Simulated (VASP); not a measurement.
# AcS2 (Fm-3m) in VASP: notebook

The runs below take AcS2 through single point, with PBE, r2SCAN.

Everything below comes from runs of VASP 6.6.1. Logs are shortened: lines on timing, memory, paths and dates and some standing lists are left out, and cuts for length are marked.

## Step 1: The cell of the first run

The structure is cubic, space group Fm-3m (No. 225). Conventional cell: a = 7.448 Å, b = 7.448 Å, c = 7.448 Å, α = 90.00°, β = 90.00°, γ = 90.00°. Within 4.2 Å of Ac (site symmetry m-3m) lie 8 S at 3.23 Å. S (site symmetry -43m) has 4 Ac at 3.23 Å and 6 S at 3.72 Å within 4.2 Å.

## Step 2: Single point, PBE

Input file INCAR:

```
SYSTEM = AcS2
PREC     = Accurate       ! precision mode
ENCUT    = 520            ! plane-wave cutoff, eV
EDIFF    = 1E-6           ! SCF threshold, eV
ISMEAR   = 0              ! smearing method
SIGMA    = 0.05           ! smearing width, eV
LREAL    = .False.        ! projectors in reciprocal space
LASPH    = .True.         ! aspherical terms in the spheres
NELM     = 100            ! most SCF steps
ALGO     = Fast           ! electronic algorithm
ISIF     = 2              ! what is computed and relaxed
LWAVE    = .False.        ! write WAVECAR
LCHARG   = .False.        ! write CHGCAR
GGA      = PE             ! functional
NBANDS   = 18             ! bands
```

Input file KPOINTS:

```
Automatic mesh
0
Gamma
  6 6 6
  0 0 0
```

Input file POSCAR:

```
AcS2
1.0
    0.0000000000      3.7240556399      3.7240556399
    3.7240556399      0.0000000000      3.7240556399
    3.7240556399      3.7240556399      0.0000000000
Ac S
1 2
Direct
    0.0000000000      0.0000000000      0.0000000000
    0.2500000000      0.2500000000      0.2500000000
    0.7500000000      0.7500000000      0.7500000000
```

Potentials or basis: VASP PAW PBE potentials, release 64 (Ac, S).

Command:

```sh
cat potpaw_PBE.64/Ac/POTCAR potpaw_PBE.64/S/POTCAR > POTCAR
mpirun -np 1 vasp_std > vasp.out
```

OUTCAR:

```text
SYSTEM = AcS2
   PREC = Accurate
   ENCUT = 520
   EDIFF = 1E-6
   ISMEAR = 0
   LREAL = .False.
   LASPH = .True.
   NELM = 100
   ISIF = 2
   GGA = PE

 ion  position               nearest neighbor table
   1  0.000  0.000  0.000-   2 3.23   3 3.23   3 3.23   3 3.23   3 3.23   2 3.23   2 3.23   2 3.23

   2  0.250  0.250  0.250-   1 3.23   1 3.23   1 3.23   1 3.23
   3  0.750  0.750  0.750-   1 3.23   1 3.23   1 3.23   1 3.23

  LATTYP: Found a face centered cubic cell.
 ALAT       =     7.4481112798

  Lattice vectors:

 A1 = (   0.0000000000,   3.7240556399,   3.7240556399)
 A2 = (   3.7240556399,   0.0000000000,   3.7240556399)
 A3 = (   3.7240556399,   3.7240556399,   0.0000000000)

Analysis of symmetry for initial positions (statically):
=====================================================================
 Subroutine PRICEL returns:
 Original cell was already a primitive cell.

 Routine SETGRP: Setting up the symmetry group for a
 face centered cubic supercell.

 Subroutine GETGRP returns: Found 48 space group operations
 (whereof 48 operations were pure point group operations)
 out of a pool of 48 trial point group operations.

The static configuration has the point symmetry O_h .

Analysis of symmetry for dynamics (positions and initial velocities):
=====================================================================
 Subroutine PRICEL returns:
 Original cell was already a primitive cell.

 Routine SETGRP: Setting up the symmetry group for a
 face centered cubic supercell.

 Subroutine GETGRP returns: Found 48 space group operations
 (whereof 48 operations were pure point group operations)
 out of a pool of 48 trial point group operations.

The dynamic configuration has the point symmetry O_h .

 Subroutine INISYM returns: Found 48 space group operations
 (whereof 48 operations are pure point group operations),
 and found     1 'primitive' translations

----------------------------------------------------------------------------------------

                                     Primitive cell

  volume of cell :     103.2948

  direct lattice vectors                    reciprocal lattice vectors
     0.000000000  3.724055640  3.724055640    -0.134262226  0.134262226  0.134262226
     3.724055640  0.000000000  3.724055640     0.134262226 -0.134262226  0.134262226
     3.724055640  3.724055640  0.000000000     0.134262226  0.134262226 -0.134262226

  length of vectors
     5.266609993  5.266609993  5.266609993     0.232548997  0.232548997  0.232548997

  position of ions in fractional coordinates (direct lattice)
     0.000000000  0.000000000  0.000000000
     0.250000000  0.250000000  0.250000000
     0.750000000  0.750000000  0.750000000

  ion indices of the primitive-cell ions
   primitive index   ion index
                 1           1
                 2           2
                 3           3

----------------------------------------------------------------------------------------

 KPOINTS: Automatic mesh

Automatic generation of k-mesh.
 Grid dimensions read from file:
 generate k-points for:    6    6    6

 Generating k-lattice:

  Cartesian coordinates                     Fractional coordinates (reciprocal lattice)
    -0.022377038  0.022377038  0.022377038     0.166666667  0.000000000  0.000000000
     0.022377038 -0.022377038  0.022377038     0.000000000  0.166666667  0.000000000
     0.022377038  0.022377038 -0.022377038     0.000000000  0.000000000  0.166666667

  Length of vectors
     0.038758166  0.038758166  0.038758166

  Shift w.r.t. Gamma in fractional coordinates (k-lattice)
     0.000000000  0.000000000  0.000000000

 Subroutine IBZKPT returns following result:
 ===========================================

 Found     16 irreducible k-points:

 Following reciprocal coordinates:
            Coordinates               Weight
  0.000000  0.000000  0.000000      1.000000
  0.166667  0.000000  0.000000      8.000000
  0.333333  0.000000  0.000000      8.000000
  0.500000  0.000000  0.000000      4.000000
  0.166667  0.166667  0.000000      6.000000
  0.333333  0.166667  0.000000     24.000000
[... 8 lines left out ...]
 -0.333333  0.333333  0.166667     24.000000
 -0.333333  0.500000  0.166667     12.000000
   k-points           NKPTS =     16   k-points in BZ     NKDIM =     16   number of bands    NBANDS=     18
   number of dos      NEDOS =    301   number of ions     NIONS =      3
   total plane-waves  NPLWV =  64000
   dimension x,y,z NGX =    40 NGY =   40 NGZ =   40
   dimension x,y,z NGXF=    80 NGYF=   80 NGZF=   80
   ions per type =               1   2
   NGX,Y,Z   is equivalent  to a cutoff of  12.63, 12.63, 12.63 a.u.
   NGXF,Y,Z  is equivalent  to a cutoff of  25.25, 25.25, 25.25 a.u.
 SYSTEM =  AcS2
   PREC   = accura    normal or accurate (medium, high low for compatibility)
   ISTART =      0    job   : 0-new  1-cont  2-samecut
   ICHARG =      2    charge: 1-file 2-atom 10-const
   ISPIN  =      1    spin polarized calculation?
   LNONCOLLINEAR =      F non collinear calculations
   LSORBIT =      F    spin-orbit coupling
   LASPH  =      T    aspherical Exc in radial PAW
   ENCUT  =  520.0 eV  38.22 Ry    6.18 a.u.   9.79  9.79  9.79*2*pi/ulx,y,z
   NELM   =    100;   NELMIN=  2; NELMDL= -5     # of ELM steps
   EDIFF  = 0.1E-05   stopping-criterion for ELM
   LREAL  =      F    real-space projection
   EDIFFG = 0.1E-04   stopping-criterion for IOM
   NSW    =      0    number of steps for IOM
   IBRION =     -1    ionic relax: 0-MD 1-quasi-New 2-CG
   NFREE  =      0    steps in history (QN), initial steepest desc. (CG)
   ISIF   =      2    stress and relaxation
   ISYM   =      2    0-nonsym 1-usesym 2-fastsym
   POTIM  = 0.5000    time-step for ionic-motion
   TEBEG  =    0.0;   TEEND  =   0.0 temperature during run
   PSTRESS=    0.0 pullay stress
   NELECT =      23.0000    total number of electrons
   NUPDOWN=      -1.0000    fix difference up-down
   EMIN   =  10.00;   EMAX   =-10.00  energy-range for DOS
   EFERMI =   0.00;   METHOD = LEGACY
   ISMEAR =     0;   SIGMA  =   0.05  broadening in eV -4-tet -1-fermi 0-gaus
   EFERMI_NEDOS =   21; number of points for ismear=-14 and -15
   IALGO  =     68    algorithm
   IMIX   =      4    mixing-type and parameters
     AMIX     =   0.40;   BMIX     =  1.00
     AMIX_MAG =   1.60;   BMIX_MAG =  1.00
  volume/ion in A,a.u.               =      34.43       232.36
  Fermi-wavevector in a.u.,A,eV,Ry     =   0.992258  1.875096 13.395969  0.984576
  Thomas-Fermi vector in A             =   2.124057
   LORBIT       =      0    0 simple, 1 ext, 2 COOP (PROOUT), +10 PAW based schemes
   GGA     = PE    functional components
   LHFCALC =     F    Hartree Fock is set to
   AEXX    =    0.0000 exact exchange contribution
   IVDW    =     0    specifies the selected vdW correction
   LEPSILON=     F    determine dielectric tensor
   LRPA    =     F    only Hartree local field effects (RPA)
 non-spin polarized calculation
 RMM-DIIS sequential band-by-band and
 Gauss-broadening in eV      SIGMA  =   0.05
  energy-cutoff  :      520.00
  volume of cell :      103.29
 maximum number of plane-waves:      2798
   NGX = 19   NGY = 19   NGZ = 19

 number of electron      22.9999999 magnetization

 Free energy of the ion-electron system (eV)
  ---------------------------------------------------
  ext. energy  EPLUGINS =         0.00000000
  ---------------------------------------------------
  free energy    TOTEN  =       -16.51469452 eV

  energy without entropy =      -16.50612962  energy(sigma->0) =      -16.51041207

 E-fermi :   2.1793     XC(G=0):  -8.3586

 val. band max:        2.1428610245   @ k =  -0.3333   0.1667   0.0000
 cond. band min:       2.1826356644   @ k =   0.3333   0.3333   0.0000
 fundamental gap:      0.0397746399
 Fermi energy:         2.1793054546

 k-point     1 :       0.0000    0.0000    0.0000
  band No.  band energies     occupation
      1     -31.9913      2.00000
      2     -11.6039      2.00000
      3     -11.6039      2.00000
      4     -11.6039      2.00000
      5      -8.8904      2.00000
      6      -7.9185      2.00000
[... 10 lines left out ...]
     17       8.8372      0.00000
     18       8.8574      0.00000

 k-point     2 :       0.1667    0.0000    0.0000
  band No.  band energies     occupation
      1     -31.9907      2.00000
      2     -11.6915      2.00000
      3     -11.6097      2.00000
      4     -11.6097      2.00000
      5      -8.7176      2.00000
      6      -7.9869      2.00000
[... 10 lines left out ...]
     17       8.5556      0.00000
     18       8.5602      0.00000

 k-point     3 :       0.3333    0.0000    0.0000
  band No.  band energies     occupation
      1     -31.9895      2.00000
      2     -11.8428      2.00000
      3     -11.6212      2.00000
      4     -11.6212      2.00000
      5      -8.4755      2.00000
      6      -8.0190      2.00000
[... 10 lines left out ...]
     17       8.2726      0.00000
     18       8.3101      0.00000

 k-point     4 :       0.5000    0.0000    0.0000
  band No.  band energies     occupation
      1     -31.9890      2.00000
      2     -11.9095      2.00000
      3     -11.6269      2.00000
      4     -11.6269      2.00000
      5      -8.4540      2.00000
      6      -7.9312      2.00000
[... 207 lines left out ...]
      4     -11.6401      2.00000
      5      -8.1820      2.00000
      6      -8.1493      2.00000
[... 10 lines left out ...]
     17       8.0915      0.00000
     18       8.3272      0.00000

 k-point    15 :      -0.3333    0.3333    0.1667
  band No.  band energies     occupation
      1     -31.9884      2.00000
      2     -11.8437      2.00000
      3     -11.7721      2.00000
      4     -11.6478      2.00000
      5      -8.1870      2.00000
      6      -8.0583      2.00000
[... 10 lines left out ...]
     17       8.1473      0.00000
     18       8.3668      0.00000

 k-point    16 :      -0.3333    0.5000    0.1667
  band No.  band energies     occupation
      1     -31.9882      2.00000
      2     -11.8894      2.00000
      3     -11.7400      2.00000
      4     -11.6593      2.00000
      5      -8.1901      2.00000
      6      -8.0151      2.00000
[... 10 lines left out ...]
     17       8.0440      0.00000
     18       8.3376      0.00000

------------------------ aborting loop because EDIFF is reached ----------------------------------------

  FORCE on cell =-STRESS in cart. coord.  units (eV):
  Direction    XX          YY          ZZ          XY          YZ          ZX
  --------------------------------------------------------------------------------------
  -------------------------------------------------------------------------------------
  Total       -4.1573910     -4.1573910     -4.1573910      0.0000000      0.0000000     -0.0000000
  in kB      -64.4841488    -64.4841488    -64.4841488      0.0000000      0.0000000     -0.0000000
  external PRESSURE =     -64.4841488 kB  Pullay stress =       0.0000000 kB

 VOLUME and BASIS-vectors are now :
 -----------------------------------------------------------------------------
  energy-cutoff  :      520.00
  volume of cell :      103.29
      direct lattice vectors                 reciprocal lattice vectors
     0.000000000  3.724055640  3.724055640    -0.134262226  0.134262226  0.134262226
     3.724055640  0.000000000  3.724055640     0.134262226 -0.134262226  0.134262226
     3.724055640  3.724055640  0.000000000     0.134262226  0.134262226 -0.134262226

 POSITION                                       TOTAL-FORCE (eV/Angst)
 -----------------------------------------------------------------------------------
      0.00000      0.00000      0.00000        -0.000000      0.000000     -0.000000
      1.86203      1.86203      1.86203         0.000000      0.000000      0.000000
      5.58608      5.58608      5.58608        -0.000000     -0.000000     -0.000000
 -----------------------------------------------------------------------------------
    total drift:                               -0.000000     -0.000000      0.000000

  FREE ENERGIE OF THE ION-ELECTRON SYSTEM (eV)
  ---------------------------------------------------
  free  energy   TOTEN  =       -16.5146945176 eV

  energy  without entropy=      -16.5061296179  energy(sigma->0) =      -16.51041207
```

Wall time 32 s (1 thread of Intel Xeon 6975P-C (Granite Rapids), shared host); peak memory 0.26 GiB.

What came out:

* Free energy: -16.5147 eV
* Pressure: -6.4 GPa
* Band gap on the k mesh: zero (an odd number of electrons rules out a gap without spin polarisation)

Caveat: the cell stands under tension; spin-orbit coupling is left out, which moves the levels of the heavy elements; an odd number of electrons without spin polarisation forces a metal; a magnetic or distorted state may lie lower.

## Step 3: Single point, r2SCAN (29.28 Å³/atom)

This run uses another cell than the first one, of 29.28 Å³/atom.

Input file POSCAR:

```
AcS2
1.0
    0.0000000000      3.5281445702      3.5281445702
    3.5281445702      0.0000000000      3.5281445702
    3.5281445702      3.5281445702      0.0000000000
Ac S
1 2
Direct
    0.0000000000      0.0000000000      0.0000000000
    0.2500000000      0.2500000000      0.2500000000
    0.7500000000      0.7500000000      0.7500000000
```

Input file INCAR.step1:

```
SYSTEM = AcS2
PREC = Accurate ; ENCUT = 520
ISMEAR = 0 ; SIGMA = 0.05
LREAL = .FALSE. ; LASPH = .TRUE.
NELM = 100 ; NBANDS = 18
GGA = PE ; ALGO = Normal
EDIFF = 1E-4 ; LWAVE = .TRUE.
LCHARG = .FALSE.
```

Input file INCAR.step2:

```
SYSTEM = AcS2
PREC = Accurate ; ENCUT = 520
EDIFF = 1E-7 ; ISMEAR = 0
SIGMA = 0.05 ; LREAL = .FALSE.
LASPH = .TRUE. ; NELM = 100
ALGO = Normal ; ISIF = 2
LWAVE = .FALSE. ; LCHARG = .FALSE.
METAGGA = R2SCAN ; LMIXTAU = .TRUE.
NBANDS = 18 ; ISTART = 1
```

Input file KPOINTS:

```
Automatic mesh
0
G
  8 8 8
  0 0 0
```

Potentials or basis: VASP PAW PBE potentials, release 64 (Ac, S).

Command:

```sh
cat potpaw_PBE.64/Ac/POTCAR potpaw_PBE.64/S/POTCAR > POTCAR
cp INCAR.step1 INCAR
mpirun -np 1 vasp_std > vasp.out
cp INCAR.step2 INCAR
mpirun -np 1 vasp_std > vasp.out
```

Run time: 1.7 min. Hardware: 1 thread of Intel Xeon 6975P-C (Granite Rapids), shared host; peak memory 0.29 GiB.

It converged, with:

```yaml
Free_energy: -89.9399 eV
Pressure: -0.1 GPa
Band_gap_on_the_k_mesh: zero (an odd number of electrons rules out a gap without spin polarisation)
```

Levels at points of the mesh, in eV from the Fermi level:
```
           k point  band 8  band 9  band 10  band 11  band 12  band 13  band 14  band 15
(0.00, 0.00, 0.00)   -2.76   -2.76     0.05     0.05     0.05     4.17     4.17     5.34
(0.50, 0.00, 0.00)   -2.06   -1.45    -1.15    -0.69    -0.69     4.98     4.98     5.64
(0.50, 0.50, 0.00)   -1.56   -1.56    -0.30    -0.30     0.30     3.89     6.11     6.15
```

Caveat: the PAW data sets were made with another functional, which shifts forces and pressure a little; spin-orbit coupling is left out, which moves the levels of the heavy elements; an odd number of electrons without spin polarisation forces a metal; a magnetic or distorted state may lie lower.

## Step 4: Single point, PBE (29.16 Å³/atom)

This run uses another cell than the first one, of 29.16 Å³/atom.

Input file INCAR:

```
PREC = Accurate ; ENCUT = 520
EDIFF = 1E-6 ; ISMEAR = 0
SIGMA = 0.05 ; LREAL = F
LASPH = T ; NELM = 100
ALGO = Normal ; ISIF = 2
LWAVE = F ; LCHARG = T
GGA = PE ; LELF = T
LVHAR = T ; NBANDS = 18
```

Input file KPOINTS:

```
Automatic mesh
0
Gamma
  6 6 6
```

Input file POSCAR:

```
AcS2
1.0
    0.0000000000      3.5234528831      3.5234528831
    3.5234528831      0.0000000000      3.5234528831
    3.5234528831      3.5234528831      0.0000000000
Ac S
1 2
Direct
    0.0000000000      0.0000000000      0.0000000000
    0.2500000000      0.2500000000      0.2500000000
    0.7500000000      0.7500000000      0.7500000000
```

Command:

```sh
cat potpaw_PBE.64/Ac/POTCAR potpaw_PBE.64/S/POTCAR > POTCAR
mpirun -np 1 vasp_std > vasp.out
```

Run time: 18 s. Hardware: 1 thread of Intel Xeon 6975P-C (Granite Rapids), shared host; peak memory 0.25 GiB.

Results (log left out):

| Item | Value |
| --- | --- |
| Free energy | -16.8794 eV |
| Pressure | -0.1 GPa |
| Band gap on the k mesh | zero (an odd number of electrons rules out a gap without spin polarisation) |

Levels at points of the mesh, in eV from the Fermi level:
```csv
k point,band 7,band 8,band 9,band 10,band 11,band 12,band 13,band 14,band 15,band 16
"(0.00, 0.00, 0.00)",-2.68,-2.68,-2.68,0.07,0.07,0.07,3.73,3.73,4.84,7.30
"(0.50, 0.00, 0.00)",-2.01,-2.01,-1.45,-1.08,-0.65,-0.65,4.54,4.54,5.29,6.09
"(0.50, 0.50, 0.00)",-3.26,-1.49,-1.49,-0.29,-0.29,0.32,3.51,5.59,5.62,5.62
```

Caveat: spin-orbit coupling is left out, which moves the levels of the heavy elements; an odd number of electrons without spin polarisation forces a metal; a magnetic or distorted state may lie lower.

## Step 5: Single point, r2SCAN

This run uses another cell than the first one, of 29.16 Å³/atom.

POSCAR is that of step 4.

Input file INCAR.step1:

```
ALGO = Normal
EDIFF = 1E-4
ENCUT = 520
GGA = PE
ISMEAR = 0
LASPH = True
LCHARG = False
LREAL = False
LWAVE = True
NBANDS = 18
NELM = 100
PREC = Accurate
SIGMA = 0.05
```

Input file INCAR.step2:

```
ALGO = Normal
EDIFF = 1E-7
ENCUT = 520
ISIF = 2
ISMEAR = 0
ISTART = 1
LASPH = True
LCHARG = False
LMIXTAU = True
LREAL = False
LWAVE = False
METAGGA = R2SCAN
NBANDS = 18
NELM = 100
PREC = Accurate
SIGMA = 0.05
```

Input file KPOINTS:

```
k-points
0
Gamma
  8 8 8
```

Command:

```sh
cat potpaw_PBE.64/Ac/POTCAR potpaw_PBE.64/S/POTCAR > POTCAR
cp INCAR.step1 INCAR
mpirun -np 1 vasp_std > vasp.out
cp INCAR.step2 INCAR
mpirun -np 1 vasp_std > vasp.out
```

It took 1.8 min on 1 thread of Intel Xeon 6975P-C (Granite Rapids), shared host; peak memory 0.29 GiB.

The run converged. Its results:

```
Free energy            : -89.9398 eV
Pressure               : 0.2 GPa
Band gap on the k mesh : zero (an odd number of electrons rules out a gap without spin polarisation)
```

Levels at points of the mesh, in eV from the Fermi level:
| k point | band 9 | band 10 | band 11 | band 12 | band 13 | band 14 |
| --- | --- | --- | --- | --- | --- | --- |
| (0.00, 0.00, 0.00) | -2.77 | 0.05 | 0.05 | 0.05 | 4.17 | 4.17 |
| (0.50, 0.00, 0.00) | -1.46 | -1.15 | -0.69 | -0.69 | 4.98 | 4.98 |
| (0.50, 0.50, 0.00) | -1.57 | -0.31 | -0.31 | 0.30 | 3.89 | 6.13 |

Caveat: the PAW data sets were made with another functional, which shifts forces and pressure a little; spin-orbit coupling is left out, which moves the levels of the heavy elements; an odd number of electrons without spin polarisation forces a metal; a magnetic or distorted state may lie lower.

## Step 6: Summary

| level | cell | k mesh | gap on the mesh (eV) | pressure (GPa) |
| --- | --- | --- | --- | --- |
| PBE | a = 5.267 Å, angles 60.0°, 3 atoms | 6 × 6 × 6 | none | -6.4 |
| r2SCAN | a = 4.990 Å, angles 60.0°, 3 atoms | 8 × 8 × 8 | none | -0.1 |
| PBE | a = 4.983 Å, angles 60.0°, 3 atoms | 6 × 6 × 6 | none | -0.1 |
| r2SCAN | a = 4.983 Å, angles 60.0°, 3 atoms | 8 × 8 × 8 | none | 0.2 |

Alike in all rows: task single point; potentials or basis VASP PAW PBE potentials, release 64 (Ac, S); no spin polarisation; cutoff (eV) 520; smearing gaussian 0.05 eV.

Caveats: spin-orbit coupling is left out, which moves the levels of the heavy elements; an odd number of electrons without spin polarisation forces a metal; a magnetic or distorted state may lie lower; the PAW data sets were made with another functional, which shifts forces and pressure a little (at least some runs); the cell stands under tension (at least some runs).

Total energies depend on the potentials used, so only differences within one code and one set of settings carry meaning.

The gap in the log of VASP goes by the Fermi energy; the results here count the filled bands.